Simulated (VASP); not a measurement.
The system is Si2Sn.

```
Si Sn
1.0
     0.00000    3.03889    3.03889
     3.03889    0.00000    3.03889
     3.03889    3.03889    0.00000
Si Sn
2 1
Direct
  0.25000 0.25000 0.25000
  0.75000 0.75000 0.75000
  0.00000 0.00000 0.00000
```

The cell was generated, and may not be a known phase.

* Program: VASP 6.6.1
* Task: relaxation of cell and atoms
* Functional: PBE
* Potentials or basis: VASP PAW PBE potentials, release 64 (Si, Sn_d)
* Cutoff: 500 eV
* k mesh: 6 × 6 × 6
* Occupations: gaussian, width 0.2 eV
* Spin: no spin polarisation

At the start: pressure 20.7 GPa; volume 18.71 Å³/atom.

Q: Where does the relaxation end?

A: Over 3 steps the energy falls by 262.6 meV/atom and the volume is 23.64 Å³/atom (+26.3 %); space group Fm-3m (No. 225, to 0.1 Å) before and after.

The path:
```csv
step,energy change (eV),largest force (eV/Å),pressure (GPa),volume (Å³)
1,0.0000,0.0000,20.72,56.13
2,-0.6924,0.0000,-4.07,78.17
3,-0.7877,0.0000,0.24,70.91
```

Final structure:
```yaml
crystal:
  lattice:
    - [0.00000, 3.28521, 3.28521]
    - [3.28521, 0.00000, 3.28521]
    - [3.28521, 3.28521, 0.00000]
  atoms:
    - { symbol: Si, position: [0.25000, 0.25000, 0.25000] }
    - { symbol: Si, position: [0.75000, 0.75000, 0.75000] }
    - { symbol: Sn, position: [0.00000, 0.00000, 0.00000] }
```

Caveat: the volume moved by over 15 % at a fixed basis, so the end points are rough.

Run time: the PBE cell relaxation behind this (3 atoms in its input) took 40 s of wall time on one MPI rank of Intel Xeon 8481C. Launch command: `mpirun -np 1 vasp_std > vasp.out`. The host was shared, so the time is rough.
